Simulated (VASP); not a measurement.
# BaCdCl4 in VASP: a series of runs, part 2 of 2

VASP 6.6.1.

## (4) Single point, PBE

INCAR

```
SYSTEM = BaCdCl4
PREC = Accurate
ENCUT = 520
EDIFF = 1E-7
ISMEAR = 0
SIGMA = 0.02
LREAL = .False.
LASPH = .True.
NELM = 80
ALGO = Normal
ISIF = 2
LWAVE = .False.
LCHARG = .False.
GGA = PE
NBANDS = 34
```

KPOINTS

```
regular mesh
0
Gamma
  6 6 6
  0 0 0
```

POSCAR

```
BaCdCl4
1.0
   -3.4711609404      3.4711609404      4.0138598591
    3.4711609404     -3.4711609404      4.0138598591
    3.4711609404      3.4711609404     -4.0138598591
Ba Cd Cl
1 1 4
Direct
    0.5000000000      0.5000000000      0.0000000000
    0.0000000000      0.0000000000      0.0000000000
    0.9796512753      0.3885344257      0.0000000000
    0.3885344257      0.9796512753      0.0000000000
    0.6114655743      0.6114655743      0.5911168496
    0.0203487247      0.0203487247      0.4088831504
```

Potentials or basis: VASP PAW PBE potentials, release 64 (Ba_sv, Cd, Cl).

Command:

```bash
$ cat potpaw_PBE.64/Ba_sv/POTCAR potpaw_PBE.64/Cd/POTCAR potpaw_PBE.64/Cl/POTCAR > POTCAR
$ mpirun -np 1 vasp_std > vasp.out
```

OUTCAR:

```text
SYSTEM = BaCdCl4
   PREC = Accurate
   ENCUT = 520
   EDIFF = 1E-7
   ISMEAR = 0
   LREAL = .False.
   LASPH = .True.
   NELM = 80
   ISIF = 2
   GGA = PE

 ion  position               nearest neighbor table
   1  0.500  0.500  0.000-   5 3.23   4 3.23   3 3.23   6 3.23   5 3.26   6 3.26   3 3.26   4 3.26
                             2 4.01   2 4.01
   2  0.000  0.000  0.000-   3 2.49   4 2.49   5 2.49   6 2.49   1 4.01   1 4.01
   3  0.980  0.389  0.000-   2 2.49   1 3.23   1 3.26
   4  0.389  0.980  0.000-   2 2.49   1 3.23   1 3.26
   5  0.611  0.611  0.591-   2 2.49   1 3.23   1 3.26
   6  0.020  0.020  0.409-   2 2.49   1 3.23   1 3.26

[... 1094 lines left out ...]
  -------------------------------------------------------------------------------------
  Total        0.3018383      0.3018383      0.4057267      0.0000000      0.0000000      0.0000000
  in kB        2.4998459      2.4998459      3.3602567      0.0000000      0.0000000      0.0000000
  external PRESSURE =       2.7866495 kB  Pullay stress =       0.0000000 kB

 VOLUME and BASIS-vectors are now :
 -----------------------------------------------------------------------------
  energy-cutoff  :      520.00
  volume of cell :      193.45
      direct lattice vectors                 reciprocal lattice vectors
    -3.471160940  3.471160940  4.013859859     0.000000000  0.144044027  0.124568375
     3.471160940 -3.471160940  4.013859859     0.144044027  0.000000000  0.124568375
     3.471160940  3.471160940 -4.013859859     0.144044027  0.144044027  0.000000000

 POSITION                                       TOTAL-FORCE (eV/Angst)
 -----------------------------------------------------------------------------------
      0.00000      0.00000      4.01386        -0.000000      0.000000      0.000000
      0.00000      0.00000      0.00000        -0.000000      0.000000      0.000000
     -2.05186      2.05186      5.49171         0.018378     -0.018378      0.007496
      2.05186     -2.05186      5.49171        -0.018378      0.018378      0.007496
      2.05186      2.05186      2.53601        -0.018378     -0.018378     -0.007496
      1.41930      1.41930     -1.47785         0.018378      0.018378     -0.007496
 -----------------------------------------------------------------------------------
    total drift:                                0.000003      0.000003      0.000004

  FREE ENERGIE OF THE ION-ELECTRON SYSTEM (eV)
  ---------------------------------------------------
  free  energy   TOTEN  =       -20.6644924443 eV

  energy  without entropy=      -20.6644924443  energy(sigma->0) =      -20.66449244
```

OSZICAR:

```text
N       E                     dE             d eps       ncg     rms          rms(c)
DAV:   1     0.383467224115E+03    0.38347E+03   -0.22675E+04  2040   0.128E+03
DAV:   2     0.107914397369E+02   -0.37268E+03   -0.36018E+03  2752   0.278E+02
DAV:   3    -0.211287263636E+02   -0.31920E+02   -0.31759E+02  2560   0.862E+01
DAV:   4    -0.218482866469E+02   -0.71956E+00   -0.71768E+00  2976   0.119E+01
DAV:   5    -0.218633575842E+02   -0.15071E-01   -0.15065E-01  2654   0.151E+00    0.858E+00
DAV:   6    -0.207107494779E+02    0.11526E+01   -0.21914E+00  2722   0.141E+01    0.744E+00
DAV:   7    -0.206469506915E+02    0.63799E-01   -0.83308E-01  2480   0.485E+00    0.410E+00
DAV:   8    -0.206667663862E+02   -0.19816E-01   -0.18059E-01  2446   0.347E+00    0.923E-01
DAV:   9    -0.206617719302E+02    0.49945E-02   -0.26871E-02  2544   0.162E+00    0.237E-01
DAV:  10    -0.206640066217E+02   -0.22347E-02   -0.46756E-03  2472   0.381E-01    0.105E-01
DAV:  11    -0.206643431277E+02   -0.33651E-03   -0.26083E-04  2472   0.121E-01    0.472E-02
DAV:  12    -0.206644891785E+02   -0.14605E-03   -0.17066E-04  2352   0.829E-02    0.210E-02
DAV:  13    -0.206644908921E+02   -0.17136E-05   -0.10429E-05  3016   0.200E-02    0.753E-03
DAV:  14    -0.206644925199E+02   -0.16278E-05   -0.26915E-06  2326   0.104E-02    0.279E-03
DAV:  15    -0.206644923943E+02    0.12565E-06   -0.52644E-07  2208   0.642E-03    0.768E-04
DAV:  16    -0.206644924443E+02   -0.50027E-07   -0.71600E-08  1602   0.167E-03
   1 F= -.20664492E+02 E0= -.20664492E+02  d E =-.398505E-27
```

Wall time 2.7 min (1 thread of Intel Xeon Platinum 8488C (Sapphire Rapids), shared host); peak memory 0.43 GiB.

Results:

```yaml
Free_energy: -20.6645 eV
Pressure: 0.3 GPa
Largest_force: 0.027 eV/Å
Band_gap_on_the_k_mesh: 3.73 eV (least direct gap 3.83 eV)
```

Forces in eV/Å, atoms in the order of the input:
```
Ba   0.000  0.000  0.000
Cd   0.000  0.000  0.000
Cl   0.018 -0.018  0.007
Cl  -0.018  0.018  0.007
Cl  -0.018 -0.018 -0.007
Cl   0.018  0.018 -0.007
```

Stress tensor (GPa, compression positive):
```
0.25 0.00 0.00
0.00 0.25 0.00
0.00 0.00 0.34
```

Caveat: spin-orbit coupling is left out, which moves the levels of the heavy elements.

## (5) Single point, PBE

INCAR

```
SYSTEM = BaCdCl4
  ALGO = Normal
  EDIFF = 1E-6
  ENCUT = 520
  GGA = PE
  ISIF = 2
  ISMEAR = 0
  LASPH = .TRUE.
  LCHARG = .TRUE.
  LELF = .TRUE.
  LREAL = .FALSE.
  LVHAR = .TRUE.
  LWAVE = .FALSE.
  NBANDS = 62
  NELM = 60
  PREC = Accurate
  SIGMA = 0.1
```

KPOINTS

```
k-points
0
G
  2 2 2
  0 0 0
```

POSCAR

```
BaCdCl4
1.0
   -3.4540007108      3.4784699196      4.0068207043
   -3.4493839850     -3.4802189864      4.0118237667
    6.9467526704     -0.0102686814      8.0568059731
Ba Cd Cl
2 2 8
Direct
    0.2513184264      0.2498422528      0.2499315187
    0.7477990678      0.7502341019      0.7504709884
    0.4999681008      0.5005005577      0.5002181583
    0.0002189179      0.9992593882      0.0002906751
    0.7857271638      0.1944300253      0.1934164471
    0.2833641673      0.6940863023      0.6932873104
    0.8993090892      0.4897061168      0.4893985037
    0.3987824888      0.9907254242      0.9892271765
    0.3068810041      0.7151954387      0.3061423891
    0.8051038452      0.2146229848      0.8065109059
    0.0107981471      0.6003468151      0.0102252351
    0.5107295817      0.1010505923      0.5108806914
```

Potentials or basis: VASP PAW PBE potentials, release 64 (Ba_sv, Cd, Cl).

Command:

```bash
$ cat potpaw_PBE.64/Ba_sv/POTCAR potpaw_PBE.64/Cd/POTCAR potpaw_PBE.64/Cl/POTCAR > POTCAR
$ mpirun -np 1 vasp_std > vasp.out
```

OUTCAR:

```text
SYSTEM = BaCdCl4
   EDIFF = 1E-6
   ENCUT = 520
   GGA = PE
   ISIF = 2
   ISMEAR = 0
   LASPH = .TRUE.
   LREAL = .FALSE.
   NELM = 60
   PREC = Accurate

 ion  position               nearest neighbor table
   1  0.251  0.250  0.250-   9 3.24   5 3.24  12 3.25   8 3.25   5 3.25   9 3.25  11 3.26   7 3.26
                             3 4.02   4 4.02
   2  0.748  0.750  0.750-   6 3.23  10 3.24  11 3.25  10 3.25  12 3.25   8 3.25   6 3.25   7 3.25
                             3 4.01   4 4.02
   3  0.500  0.501  0.500-   7 2.49   6 2.49   9 2.49  12 2.49   2 4.01   1 4.02
   4  0.000  0.999  0.000-  11 2.49   8 2.49   5 2.49  10 2.49   1 4.02   2 4.02
   5  0.786  0.194  0.193-   4 2.49   1 3.24   1 3.25
[... 741 lines left out ...]
  energy-cutoff  :      520.00
  volume of cell :      387.33
      direct lattice vectors                 reciprocal lattice vectors
    -3.454000711  3.478469920  4.006820704    -0.072285287  0.143702216  0.062509094
    -3.449383985 -3.480218986  4.011823767    -0.072461491 -0.143708518  0.062294706
     6.946752670 -0.010268681  8.056805973     0.072030643  0.000092373  0.062012401

 POSITION                                       TOTAL-FORCE (eV/Angst)
 -----------------------------------------------------------------------------------
      0.00636      0.00213      4.02296         0.008066     -0.025834      0.000584
      0.04259     -0.01749     12.05250        -0.010791     -0.005948     -0.002065
      0.02158     -0.00786      8.04136         0.002826      0.007936      0.002373
     -3.44557     -3.47688      4.01207        -0.007207     -0.011760     -0.005824
     -2.04095      2.05448      5.48661         0.023179     -0.008028      0.001773
      1.44319     -1.43702      9.50562         0.017585     -0.008663      0.011985
     -1.39567      1.41891      9.51097        -0.013961      0.014880      0.012839
      2.07713     -2.07095     13.54248        -0.011708      0.021935      0.010433
     -1.40026     -1.42470      6.56539        -0.023146     -0.012646     -0.013649
      2.08149      2.04531     10.58484        -0.018058     -0.005925      0.003613
     -2.03709     -2.05188      2.53413         0.019869      0.017303     -0.004881
      1.43634      1.41963      6.56787         0.013345      0.016750     -0.017181
 -----------------------------------------------------------------------------------
    total drift:                               -0.000276     -0.000545     -0.000149

  FREE ENERGIE OF THE ION-ELECTRON SYSTEM (eV)
  ---------------------------------------------------
  free  energy   TOTEN  =       -41.3040032902 eV

  energy  without entropy=      -41.3040032902  energy(sigma->0) =      -41.30400329
```

OSZICAR:

```text
N       E                     dE             d eps       ncg     rms          rms(c)
DAV:   1     0.792859589228E+03    0.79286E+03   -0.45011E+04   992   0.140E+03
DAV:   2     0.295259818992E+02   -0.76333E+03   -0.74387E+03  1340   0.307E+02
DAV:   3    -0.419125214218E+02   -0.71439E+02   -0.71094E+02  1104   0.987E+01
DAV:   4    -0.436488716517E+02   -0.17364E+01   -0.17302E+01  1360   0.150E+01
DAV:   5    -0.437037681622E+02   -0.54897E-01   -0.54876E-01  1400   0.233E+00    0.121E+01
DAV:   6    -0.413837565536E+02    0.23200E+01   -0.50981E+00  1272   0.152E+01    0.106E+01
DAV:   7    -0.412691588725E+02    0.11460E+00   -0.20733E+00  1144   0.543E+00    0.592E+00
DAV:   8    -0.413146250950E+02   -0.45466E-01   -0.47247E-01  1160   0.422E+00    0.140E+00
DAV:   9    -0.412981105459E+02    0.16515E-01   -0.10424E-01  1184   0.230E+00    0.419E-01
DAV:  10    -0.413028921258E+02   -0.47816E-02   -0.12223E-02  1168   0.502E-01    0.196E-01
DAV:  11    -0.413035615545E+02   -0.66943E-03   -0.41045E-04  1264   0.822E-02    0.709E-02
DAV:  12    -0.413039924432E+02   -0.43089E-03   -0.54362E-04  1096   0.126E-01    0.206E-02
DAV:  13    -0.413039983402E+02   -0.58970E-05   -0.32111E-05  1416   0.220E-02    0.139E-02
DAV:  14    -0.413040023806E+02   -0.40404E-05   -0.42914E-06  1008   0.907E-03    0.662E-03
DAV:  15    -0.413040032902E+02   -0.90962E-06   -0.18664E-06   912   0.706E-03
   1 F= -.41304003E+02 E0= -.41304003E+02  d E =-.776762E-14
```

stdout:

```text
POSCAR found type information on POSCAR BaCdCl
 POSCAR found :  3 types and      12 ions
 scaLAPACK will be used
 LDA part: xc-table for (Slater+PW92), standard interpolation
 POSCAR, INCAR and KPOINTS ok, starting setup
 FFT: planning ... GRIDC
 FFT: planning ... GRID_SOFT
 FFT: planning ... GRID
 WAVECAR not read
 entering main loop
```

Run time: 3 min. Hardware: 1 thread of Intel Xeon Platinum 8488C (Sapphire Rapids), shared host; peak memory 0.52 GiB.

What came out:

```yaml
Free_energy: -41.3040 eV
Pressure: 0.3 GPa
Largest_force: 0.030 eV/Å
Band_gap_on_the_k_mesh: 3.73 eV
```

Forces on the atoms (eV/Å):
```
Ba   0.008 -0.026  0.001
Ba  -0.011 -0.006 -0.002
Cd   0.003  0.008  0.002
Cd  -0.007 -0.012 -0.006
Cl   0.023 -0.008  0.002
Cl   0.018 -0.009  0.012
Cl  -0.014  0.015  0.013
Cl  -0.012  0.022  0.010
Cl  -0.023 -0.013 -0.014
Cl  -0.018 -0.006  0.004
Cl   0.020  0.017 -0.005
Cl   0.013  0.017 -0.017
```

Stress tensor (GPa, compression positive):
```
 0.29  0.01 -0.06
 0.01  0.22  0.00
-0.06  0.00  0.36
```

Levels at points of the mesh, in eV from the valence-band top:
```
           k point  band 46  band 47  band 48  band 49  band 50  band 51  band 52  band 53  band 54  band 55
(0.00, 0.00, 0.00)    -0.27    -0.26    -0.17    -0.15    -0.11     3.73     4.70     5.41     5.68     5.98
(0.50, 0.00, 0.00)    -0.67    -0.42    -0.41    -0.26    -0.25     4.71     4.71     5.77     5.77     6.07
(0.00, 0.50, 0.00)    -0.66    -0.42    -0.41    -0.26    -0.26     4.71     4.71     5.77     5.78     6.07
(0.50, 0.50, 0.00)    -0.49    -0.47    -0.28    -0.25     0.00     4.71     5.66     5.67     5.96     6.12
(0.00, 0.00, 0.50)    -0.41    -0.22    -0.22    -0.12    -0.12     4.19     4.19     5.63     5.64     5.81
(0.50, 0.00, 0.50)    -0.64    -0.57    -0.32    -0.26    -0.25     4.71     4.79     5.66     6.09     6.12
(0.00, 0.50, 0.50)    -0.64    -0.56    -0.32    -0.26    -0.25     4.70     4.79     5.68     6.09     6.12
(0.50, 0.50, 0.50)    -0.49    -0.39    -0.39    -0.11    -0.11     5.11     5.12     5.66     5.67     6.22
```

Caveat: the k points lie up to 0.54 Å⁻¹ apart; spin-orbit coupling is left out, which moves the levels of the heavy elements.

## (6) Summary

| cell | k mesh | smearing | gap on the mesh (eV) | pressure (GPa) | largest force (eV/Å) |
| --- | --- | --- | --- | --- | --- |
| a = 6.343 Å, angles 113.9, 113.9, 100.9°, 6 atoms, atomic positions A | 3 × 3 × 3 | gaussian 0.15 eV | 3.76 | 0.3 | 0.05 |
| a = 6.341, b = 6.341, c = 10.613 Å, angles 83.1, 83.1, 66.4°, 12 atoms, atomic positions B | 2 × 2 × 2 | gaussian 0.1 eV | 3.73 | 0.3 | 0.03 |
| a = 6.341 Å, angles 113.6, 113.6, 101.5°, 6 atoms, atomic positions C | 6 × 6 × 6 | gaussian 0.02 eV | 3.73 | 0.3 | 0.03 |
| a = 6.331, b = 6.333, c = 10.638 Å, angles 82.8, 83.0, 66.7°, 12 atoms, atomic positions D | 2 × 2 × 2 | gaussian 0.1 eV | 3.73 | 0.3 | 0.03 |

Alike in all rows: task single point; level PBE; potentials or basis VASP PAW PBE potentials, release 64 (Ba_sv, Cd, Cl); no spin polarisation; cutoff (eV) 520.

Caveats: some runs use coarse meshes; spin-orbit coupling is left out, which moves the levels of the heavy elements; an odd mesh through Γ misses points on the zone boundary, where band edges can lie (at least some runs).

Total energies depend on the potentials used, so only differences within one code and one set of settings carry meaning.
